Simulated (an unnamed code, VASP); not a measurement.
TiH: VASP beside the unnamed code

```
Ti H
1.0
     0.00000    2.05162    2.05162
     2.14743    0.00000    2.05162
     2.14743    2.05162    0.00000
Ti H
1 1
Direct
  0.99943 0.00057 0.00057
  0.52720 0.47280 0.47280
```

Change from the starting cell: mode 4 frozen in at -0.112 Å, normal strain along x +0.0467.

Alike in both runs: task single point; functional LDA; k mesh 18 × 18 × 18; occupations gaussian, width 0.15 eV; no spin polarisation.

|  | VASP | unnamed code |
| --- | --- | --- |
| version | VASP 6.6.1 | unnamed code |
| potentials or method | VASP PAW LDA potentials, release 64 (Ti_sv, H) | scalar-relativistic, plane waves, PAW |
| plane-wave cutoff (eV) | 520 | 520 |
| valence electrons in the cell | 13 | 13 |

VASP gave:

```
gap on the k mesh at the Fermi level (eV)                     : none
pressure (GPa)                                                : -6.2
traceless stress, the component that is largest in VASP (GPa) : 2.18
rms of the force components (eV/Å)                            : 0.104
```

Question: What did the unnamed code give for the same quantities?

Answer: gap on the k mesh at the Fermi level (eV): none; pressure (GPa): -6.4; traceless stress, the component that is largest in VASP (GPa): 2.17; rms of the force components (eV/Å): 0.103.

LDA's correlation is that of Perdew and Zunger in VASP and of Perdew and Wang (1992) in the unnamed code. Atom by atom the forces differ by 0.001 eV/Å (rms over components). A gap of «none» marks a metal or a gap that the smearing closes.

How long it took:

- unnamed code: 5.9 s of wall time on 1 thread of an AMD EPYC 9R45 (Zen 5), started by `dft run input.yaml --threads 1 --pin off --max-ram 2048MiB --backend cpu --events-out ev --progress --plain --runs-dir out`.

Each run was timed once on a host shared with other jobs, which can slow it. A time includes anything else that the run computed. The unnamed code was a development build.
